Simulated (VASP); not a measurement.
# TePb (Fm-3m) in VASP: notebook, part 2 of 2

VASP 6.6.1.

## Step 3: Single point, LDA

This run uses another cell than the first one, of 32.49 Å³/atom.

INCAR reads:

```
SYSTEM = TePb
PREC = Accurate
ENCUT = 500
EDIFF = 1E-6
ISMEAR = 1
SIGMA = 0.02
LREAL = .False.
LASPH = .True.
NELM = 120
ALGO = Normal
ISIF = 2
LWAVE = .False.
LCHARG = .False.
NBANDS = 17
GGA_COMPAT = .False.
```

KPOINTS reads:

```
regular mesh
0
Gamma
  5 5 5
  0 0 0
```

POSCAR reads:

```
TePb
1.0
    0.0000000000      3.1907752946      3.1907752946
    3.1907752946      0.0000000000      3.1907752946
    3.1907752946      3.1907752946      0.0000000000
Te Pb
1 1
Direct
    0.5000000000      0.5000000000      0.5000000000
    0.0000000000      0.0000000000      0.0000000000
```

Potentials or basis: VASP PAW LDA potentials, release 64 (Te, Pb_d).

On the command line:

```bash
$ cat potpaw_LDA.64/Te/POTCAR potpaw_LDA.64/Pb_d/POTCAR > POTCAR
$ mpirun -np 1 vasp_std > vasp.out
```

OUTCAR:

```text
SYSTEM = TePb
   PREC = Accurate
   ENCUT = 500
   EDIFF = 1E-6
   ISMEAR = 1
   LREAL = .False.
   LASPH = .True.
   NELM = 120
   ISIF = 2

 ion  position               nearest neighbor table
   1  0.500  0.500  0.500-   2 3.19   2 3.19   2 3.19   2 3.19   2 3.19   2 3.19
   2  0.000  0.000  0.000-   1 3.19   1 3.19   1 3.19   1 3.19   1 3.19   1 3.19

  LATTYP: Found a face centered cubic cell.
 ALAT       =     6.3815505892

  Lattice vectors:

 A1 = (   0.0000000000,   3.1907752946,   3.1907752946)
 A2 = (   3.1907752946,   0.0000000000,   3.1907752946)
 A3 = (   3.1907752946,   3.1907752946,   0.0000000000)

Analysis of symmetry for initial positions (statically):
=====================================================================
 Subroutine PRICEL returns:
 Original cell was already a primitive cell.

 Routine SETGRP: Setting up the symmetry group for a
 face centered cubic supercell.

 Subroutine GETGRP returns: Found 48 space group operations
 (whereof 48 operations were pure point group operations)
 out of a pool of 48 trial point group operations.

The static configuration has the point symmetry O_h .

Analysis of symmetry for dynamics (positions and initial velocities):
=====================================================================
 Subroutine PRICEL returns:
 Original cell was already a primitive cell.

 Routine SETGRP: Setting up the symmetry group for a
 face centered cubic supercell.

 Subroutine GETGRP returns: Found 48 space group operations
 (whereof 48 operations were pure point group operations)
 out of a pool of 48 trial point group operations.

The dynamic configuration has the point symmetry O_h .

 Subroutine INISYM returns: Found 48 space group operations
 (whereof 48 operations are pure point group operations),
 and found     1 'primitive' translations

----------------------------------------------------------------------------------------

                                     Primitive cell

  volume of cell :      64.9709

  direct lattice vectors                    reciprocal lattice vectors
     0.000000000  3.190775295  3.190775295    -0.156701727  0.156701727  0.156701727
     3.190775295  0.000000000  3.190775295     0.156701727 -0.156701727  0.156701727
     3.190775295  3.190775295  0.000000000     0.156701727  0.156701727 -0.156701727

  length of vectors
     4.512437696  4.512437696  4.512437696     0.271415353  0.271415353  0.271415353

  position of ions in fractional coordinates (direct lattice)
     0.500000000  0.500000000  0.500000000
     0.000000000  0.000000000  0.000000000

  ion indices of the primitive-cell ions
   primitive index   ion index
                 1           1
                 2           2

----------------------------------------------------------------------------------------

 KPOINTS: regular mesh

Automatic generation of k-mesh.
 Grid dimensions read from file:
 generate k-points for:    5    5    5

 Generating k-lattice:

  Cartesian coordinates                     Fractional coordinates (reciprocal lattice)
    -0.031340345  0.031340345  0.031340345     0.200000000  0.000000000  0.000000000
     0.031340345 -0.031340345  0.031340345     0.000000000  0.200000000  0.000000000
     0.031340345  0.031340345 -0.031340345     0.000000000  0.000000000  0.200000000

  Length of vectors
     0.054283071  0.054283071  0.054283071

  Shift w.r.t. Gamma in fractional coordinates (k-lattice)
     0.000000000  0.000000000  0.000000000

 Subroutine IBZKPT returns following result:
 ===========================================

 Found     10 irreducible k-points:

 Following reciprocal coordinates:
            Coordinates               Weight
  0.000000  0.000000  0.000000      1.000000
  0.200000  0.000000  0.000000      8.000000
  0.400000  0.000000  0.000000      8.000000
  0.200000  0.200000  0.000000      6.000000
  0.400000  0.200000  0.000000     24.000000
 -0.400000  0.200000  0.000000     24.000000
 -0.200000  0.200000  0.000000     12.000000
  0.400000  0.400000  0.000000      6.000000
 -0.400000  0.400000  0.000000     12.000000
 -0.400000  0.400000  0.200000     24.000000
   k-points           NKPTS =     10   k-points in BZ     NKDIM =     10   number of bands    NBANDS=     17
   number of dos      NEDOS =    301   number of ions     NIONS =      2
   total plane-waves  NPLWV =  46656
   dimension x,y,z NGX =    36 NGY =   36 NGZ =   36
   dimension x,y,z NGXF=    72 NGYF=   72 NGZF=   72
   ions per type =               1   1
   NGX,Y,Z   is equivalent  to a cutoff of  13.26, 13.26, 13.26 a.u.
   NGXF,Y,Z  is equivalent  to a cutoff of  26.53, 26.53, 26.53 a.u.
 SYSTEM =  TePb
   PREC   = accura    normal or accurate (medium, high low for compatibility)
   ISTART =      0    job   : 0-new  1-cont  2-samecut
   ICHARG =      2    charge: 1-file 2-atom 10-const
   ISPIN  =      1    spin polarized calculation?
   LNONCOLLINEAR =      F non collinear calculations
   LSORBIT =      F    spin-orbit coupling
   LASPH  =      T    aspherical Exc in radial PAW
   ENCUT  =  500.0 eV  36.75 Ry    6.06 a.u.   8.23  8.23  8.23*2*pi/ulx,y,z
   NELM   =    120;   NELMIN=  2; NELMDL= -5     # of ELM steps
   EDIFF  = 0.1E-05   stopping-criterion for ELM
   LREAL  =      F    real-space projection
   EDIFFG = 0.1E-04   stopping-criterion for IOM
   NSW    =      0    number of steps for IOM
   IBRION =     -1    ionic relax: 0-MD 1-quasi-New 2-CG
   NFREE  =      0    steps in history (QN), initial steepest desc. (CG)
   ISIF   =      2    stress and relaxation
   ISYM   =      2    0-nonsym 1-usesym 2-fastsym
   POTIM  = 0.5000    time-step for ionic-motion
   TEBEG  =    0.0;   TEEND  =   0.0 temperature during run
   PSTRESS=    0.0 pullay stress
   NELECT =      20.0000    total number of electrons
   NUPDOWN=      -1.0000    fix difference up-down
   EMIN   =  10.00;   EMAX   =-10.00  energy-range for DOS
   EFERMI =   0.00;   METHOD = LEGACY
   ISMEAR =     1;   SIGMA  =   0.02  broadening in eV -4-tet -1-fermi 0-gaus
   EFERMI_NEDOS =   21; number of points for ismear=-14 and -15
   IALGO  =     38    algorithm
   IMIX   =      4    mixing-type and parameters
     AMIX     =   0.40;   BMIX     =  1.00
     AMIX_MAG =   1.60;   BMIX_MAG =  1.00
  volume/ion in A,a.u.               =      32.49       219.22
  Fermi-wavevector in a.u.,A,eV,Ry     =   1.105381  2.088867 16.624508  1.221867
  Thomas-Fermi vector in A             =   2.241867
   LORBIT       =      0    0 simple, 1 ext, 2 COOP (PROOUT), +10 PAW based schemes
   GGA     = CA    functional components
   LHFCALC =     F    Hartree Fock is set to
   AEXX    =    0.0000 exact exchange contribution
   IVDW    =     0    specifies the selected vdW correction
   LEPSILON=     F    determine dielectric tensor
   LRPA    =     F    only Hartree local field effects (RPA)
 non-spin polarized calculation
 Methfessel and Paxton  Order N= 1 SIGMA  =   0.02
  energy-cutoff  :      500.00
  volume of cell :       64.97
 maximum number of plane-waves:      1661
 NGX is ok and might be reduce to    36

 number of electron      19.9999999 magnetization

 Free energy of the ion-electron system (eV)
  ---------------------------------------------------
  ext. energy  EPLUGINS =         0.00000000
  ---------------------------------------------------
  free energy    TOTEN  =        -8.77707060 eV

  energy without entropy =       -8.77721814  energy(sigma->0) =       -8.77711978

 E-fermi :   5.7438     XC(G=0):  -9.7413

 val. band max:        5.7275521758   @ k =  -0.2000   0.2000   0.0000
 cond. band min:       6.8225227890   @ k =   0.4000   0.0000   0.0000
 fundamental gap:      1.0949706132
 Fermi energy:         5.7437953565

 k-point     1 :       0.0000    0.0000    0.0000
  band No.  band energies     occupation
      1     -10.8270      2.00000
      2     -10.8270      2.00000
      3     -10.8097      2.00000
      4     -10.8097      2.00000
      5     -10.8097      2.00000
      6      -6.4627      2.00000
[... 9 lines left out ...]
     16      11.6079      0.00000
     17      13.0466      0.00000
[... 161 lines left out ...]
 k-point    10 :      -0.4000    0.4000    0.2000
  band No.  band energies     occupation
      1     -10.8772      2.00000
      2     -10.8295      2.00000
      3     -10.8071      2.00000
      4     -10.7941      2.00000
      5     -10.7820      2.00000
      6      -4.6536      2.00000
[... 9 lines left out ...]
     16      16.0319      0.00000
     17      16.0844      0.00000

------------------------ aborting loop because EDIFF is reached ----------------------------------------

  FORCE on cell =-STRESS in cart. coord.  units (eV):
  Direction    XX          YY          ZZ          XY          YZ          ZX
  --------------------------------------------------------------------------------------
  -------------------------------------------------------------------------------------
  Total        0.0104772      0.0104772      0.0104772     -0.0000000     -0.0000000      0.0000000
  in kB        0.2583669      0.2583669      0.2583669     -0.0000000     -0.0000000      0.0000000
  external PRESSURE =       0.2583669 kB  Pullay stress =       0.0000000 kB

 VOLUME and BASIS-vectors are now :
 -----------------------------------------------------------------------------
  energy-cutoff  :      500.00
  volume of cell :       64.97
      direct lattice vectors                 reciprocal lattice vectors
     0.000000000  3.190775295  3.190775295    -0.156701727  0.156701727  0.156701727
     3.190775295  0.000000000  3.190775295     0.156701727 -0.156701727  0.156701727
     3.190775295  3.190775295  0.000000000     0.156701727  0.156701727 -0.156701727

 POSITION                                       TOTAL-FORCE (eV/Angst)
 -----------------------------------------------------------------------------------
      3.19078      3.19078      3.19078        -0.000000      0.000000     -0.000000
      0.00000      0.00000      0.00000         0.000000     -0.000000      0.000000
 -----------------------------------------------------------------------------------
    total drift:                               -0.000000      0.000000      0.000000

  FREE ENERGIE OF THE ION-ELECTRON SYSTEM (eV)
  ---------------------------------------------------
  free  energy   TOTEN  =        -8.7770706036 eV

  energy  without entropy=       -8.7772181420  energy(sigma->0) =       -8.77711978
```

Wall time 12 s (1 thread of Intel Xeon 8481C, shared host); peak memory 0.17 GiB.

What came out:

```
Free energy : -8.7771 eV
Pressure    : 0.0 GPa
```

Levels at points of the mesh, in eV from the Fermi level:
```
           k point  band 7  band 8  band 9  band 10  band 11  band 12  band 13  band 14
(0.00, 0.00, 0.00)   -5.41   -1.32   -1.32    -1.32     4.20     4.20     4.20     5.86
```

Caveat: this odd mesh misses L, so gap, dielectric constants and Born charges aren't listed; spin-orbit coupling is left out, which moves the levels of the heavy elements.
